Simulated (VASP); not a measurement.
TiH3Br:

```xyz
5
Lattice="3.8741 0.0000 0.0000 0.0000 3.8741 0.0000 0.0000 0.0000 3.8741" Properties=species:S:1:pos:R:3 pbc="T T T"
Ti    0.0000    0.0000    0.0000
H     0.0000    1.9371    0.0000
H     0.0000    0.0000    1.9371
H     1.9371    0.0000    0.0000
Br    1.9371    1.9371    1.9371
```

The cell was generated, and may not be a known phase.

- Program: VASP 6.6.1
- Task: relaxation of cell and atoms
- Functional: PBE
- Potentials or basis: VASP PAW PBE potentials, release 64 (Ti_sv, H, Br)
- Cutoff: 500 eV
- k mesh: 4 × 4 × 4
- Occupations: gaussian, width 0.1 eV
- Spin: collinear spin
- Starting moments: [1.0, 0.0, 0.0, 0.0, 0.0] μB

At the start: pressure -5.5 GPa; volume 11.63 Å³/atom.

Task: Where does the relaxation end?

Result: Over 3 steps the energy falls by 18.7 meV/atom and the volume is 10.63 Å³/atom (-8.6 %); space group Pm-3m (No. 221, to 0.1 Å) before and after; moment 0.00 μB per cell.

The path:
| step | energy change (eV) | largest force (eV/Å) | pressure (GPa) | volume (Å³) |
| --- | --- | --- | --- | --- |
| 1 | 0.0000 | 0.0000 | -5.46 | 58.15 |
| 2 | -0.0803 | 0.0000 | -2.26 | 54.88 |
| 3 | -0.0936 | 0.0000 | -0.14 | 53.14 |

Final structure:
```
Ti H Br
1.0
     3.75959    0.00000    0.00000
     0.00000    3.75959    0.00000
     0.00000    0.00000    3.75959
Ti H Br
1 3 1
Direct
  0.00000 0.00000 0.00000
  0.00000 0.50000 0.00000
  0.00000 0.00000 0.50000
  0.50000 0.00000 0.00000
  0.50000 0.50000 0.50000
```

Caveat: the k points lie up to 0.42 Å⁻¹ apart in the final cell.

Cost: the PBE cell relaxation behind this (5 atoms in its input) took 97 s (wall time) on one MPI rank of Intel Xeon 8481C. The command was `mpirun -np 1 vasp_std > vasp.out`. The host was shared, so the time is rough.
